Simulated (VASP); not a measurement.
Wanted: the native input for a VASP 6.6.1 run.

- Task: single point
- Functional: PBE
- Potentials or basis: VASP PAW PBE potentials, release 64 (Sb, O)
- Cutoff: 600 eV
- k mesh: 6 × 6 × 6
- Occupations: gaussian, width 0.2 eV
- Spin: no spin polarisation
- Dipole correction: no
- Further INCAR settings: ALGO = Normal; EDIFF = 1e-06; NBANDS = 15

The structure of Sb2O lies in POSCAR:

```
Sb2O
1.0
   -2.2026569653      2.2026569653      3.9962490261
    2.2026569653     -2.2026569653      3.9962490261
    2.2026569653      2.2026569653     -3.9962490261
Sb O
2 1
Direct
    0.2524654917      0.2524654917      0.0000000000
    0.7475345083      0.7475345083      0.0000000000
    0.5000000000      0.5000000000      0.0000000000
```

The cell was generated, and may not be a known phase.

The input as run:

INCAR

```
PREC = Accurate
ENCUT = 600
EDIFF = 1E-6
ISMEAR = 0
SIGMA = 0.2
LREAL = F
LASPH = T
NELM = 120
ALGO = Normal
ISIF = 2
LWAVE = F
LCHARG = T
GGA = PE
LELF = T
LVHAR = T
NBANDS = 15
GGA_COMPAT = F
```

KPOINTS

```
regular mesh
0
Gamma
  6 6 6
```

Potentials or basis: VASP PAW PBE potentials, release 64 (Sb, O).

Launch:

```sh
$ cat potpaw_PBE.64/Sb/POTCAR potpaw_PBE.64/O/POTCAR > POTCAR
$ mpirun -np 1 vasp_std > vasp.out
```

It gave:

```json
{
 "Pressure": "0.1 GPa",
 "Largest force": "0.087 eV/Å",
 "Band gap on the k mesh": "zero (bands 8 and 9 overlap by 0.82 eV)"
}
```

Caveat: spin-orbit coupling is left out, which moves the levels of the heavy elements.

It took 33 s on 1 thread of Intel Xeon 8481C (shared host), peak memory 0.26 GiB.
